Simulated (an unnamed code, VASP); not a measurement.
In2Se3: VASP beside the unnamed code

```xyz
5
Lattice="3.9755 0.0000 0.0000 -1.9878 3.4429 0.0000 0.0000 0.0000 9.8641" Properties=species:S:1:pos:R:3 pbc="T T T"
In    0.0000    2.2953    7.9936
In    1.9878    1.1476    1.8705
Se    0.0000    0.0000    0.0000
Se    0.0000    2.2953    3.1926
Se    1.9878    1.1476    6.6716
```

Alike in both runs: task single point; functional r2SCAN; dispersion rVV10; k mesh 6 × 6 × 2; occupations gaussian, width 0.1 eV; no spin polarisation.

```csv
,VASP,unnamed code
version,VASP 6.6.1,unnamed code
potentials or method,"VASP PAW PBE potentials, release 64 (In_d, Se)","scalar-relativistic, plane waves, PAW"
plane-wave cutoff (eV),550,500
valence electrons in the cell,44,74
```

```csv
,VASP,unnamed code,unnamed code less VASP
gap on the k mesh at the Fermi level (eV),0.47,0.48,+0.014
least direct gap on the mesh (eV),0.86,0.87,+0.011
pressure (GPa),-0.7,-0.9,-0.23
rms of the force components (eV/Å),0.020,0.017,-0.0024
```

VASP's potentials were made for PBE, not for r2SCAN. Atom by atom the forces differ by 0.009 eV/Å (rms over components). VASP's potentials hold 44 valence electrons a cell and the unnamed code's 74, so a difference there can come from the potentials and not from the codes.

Time and hardware:

- unnamed code: 9.9 s of wall time on 4 threads of an Intel Xeon Platinum 8259CL (Skylake/Cascade Lake), started by `dft run input.yaml --threads 4 --pin off --max-ram 10240MiB --backend cpu --events-out ev --progress --plain --runs-dir out`.

Each time is that of a single run on a host shared with other jobs, which can slow it. A run may also have computed things that aren't shown. The unnamed code was a development build.
